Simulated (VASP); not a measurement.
Input of a VASP 6.6.1 run:

INCAR

```
ALGO = Normal ; EDIFF = 1E-6
ENCUT = 520 ; GGA = PE
ISIF = 2 ; ISMEAR = 0
LASPH = T ; LCHARG = F
LREAL = F ; LWAVE = F
NBANDS = 40 ; NELM = 60
PREC = Accurate ; SIGMA = 0.1
```

The input KPOINTS:

```
k-points
0
Gamma
  4 4 4
```

Contents of POSCAR:

```
SiHgRh
1.0
    4.2228412700      0.0000000000      0.0000000000
    0.0000000000      4.2228412700      0.0000000000
    0.0000000000      0.0000000000      6.0844648200
Si Hg Rh
2 2 2
Direct
    0.0000000000      0.5000000000      0.3275672500
    0.5000000000      0.0000000000      0.6724327500
    0.0000000000      0.5000000000      0.6306213600
    0.5000000000      0.0000000000      0.3693786400
    0.0000000000      0.5000000000      0.0096600100
    0.5000000000      0.0000000000      0.9903399900
```

Potentials or basis: VASP PAW PBE potentials, release 64 (Si, Hg, Rh_pv).

Run with:

```bash
$ cat potpaw_PBE.64/Si/POTCAR potpaw_PBE.64/Hg/POTCAR potpaw_PBE.64/Rh_pv/POTCAR > POTCAR
$ mpirun -np 1 vasp_std > vasp.out
```

Problem. Predict the pressure.

Solution. 58.6 GPa.

Problem. What does it give for the band gap on the k mesh?

Solution. Zero (bands 31 and 32 overlap by 3.13 eV).

Stress tensor (GPa, compression positive):
```
 -0.51   0.00   0.00
  0.00  -0.51   0.00
  0.00   0.00 176.73
```

Caveat: the k points lie up to 0.37 Å⁻¹ apart, too coarse for converged energies and pressures of a metal; spin-orbit coupling is left out, which moves the levels of the heavy elements; forces of over 1 eV/Å act on the atoms, so gaps and moduli don't describe the material at rest.

Cost: the PBE single point behind this (6 atoms in its input) took 26 s of wall time on one MPI rank of Intel Xeon 6975P-C (Granite Rapids). The host was shared with other jobs, which can slow a run.
